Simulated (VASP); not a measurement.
Crystal: In.

```xyz
4
Lattice="2.5399 -4.3047 0.0000 2.5399 4.3047 0.0000 0.0000 0.0000 5.0865" Properties=species:S:1:pos:R:3 pbc="T T T"
In    2.5399    2.9917    0.3993
In    2.5399   -1.3129    2.1440
In    2.5399   -2.9917    4.6873
In    2.5399    1.3129    2.9426
```

| Property | Result |
| --- | --- |
| Program | VASP 6.6.1 |
| Task | relaxation of cell and atoms |
| Functional | PBE |
| Potentials or basis | VASP PAW PBE potentials, release 64 (In_d) |
| Cutoff | 600 eV |
| k mesh | 4 × 4 × 4 |
| Occupations | gaussian, width 0.1 eV |
| Spin | no spin polarisation |

At the start: pressure 3.8 GPa; volume 27.81 Å³/atom.

Q: How do energy, volume and symmetry change on relaxing?

A: Over 6 steps the energy falls by 40.5 meV/atom and the volume is 30.40 Å³/atom (+9.3 %); space group Cmce (No. 64, to 0.1 Å) before and after.

Step by step:
```tsv
step	energy change (eV)	largest force (eV/Å)	pressure (GPa)	volume (Å³)
1	0.0000	0.5806	3.76	111.23
2	-0.1517	0.1031	-0.14	122.05
3	-0.1518	0.1141	0.16	121.67
4	-0.1566	0.1049	-0.10	121.92
5	-0.1598	0.0901	-0.19	122.30
6	-0.1619	0.0181	0.03	121.59
```

Final structure:
```cif
data_structure
_symmetry_space_group_name_H-M 'P 1'
_symmetry_Int_Tables_number 1
_cell_length_a 5.1566
_cell_length_b 5.1566
_cell_length_c 5.2078
_cell_angle_alpha 90.000
_cell_angle_beta 90.000
_cell_angle_gamma 118.591
_cell_volume 121.59
loop_
_atom_site_label
_atom_site_type_symbol
_atom_site_fract_x
_atom_site_fract_y
_atom_site_fract_z
_atom_site_occupancy
In1 In 0.15786 0.84214 0.07970 1
In2 In 0.65786 0.34214 0.42030 1
In3 In 0.84214 0.15786 0.92030 1
In4 In 0.34214 0.65786 0.57970 1
```

The PBE cell relaxation behind this (4 atoms in its input) needed 6.1 min (wall time) on one MPI rank of Intel Xeon Platinum 8559C (Emerald Rapids). The command was `mpirun -np 1 vasp_std > vasp.out`. The host was shared with other jobs, which can slow a run.
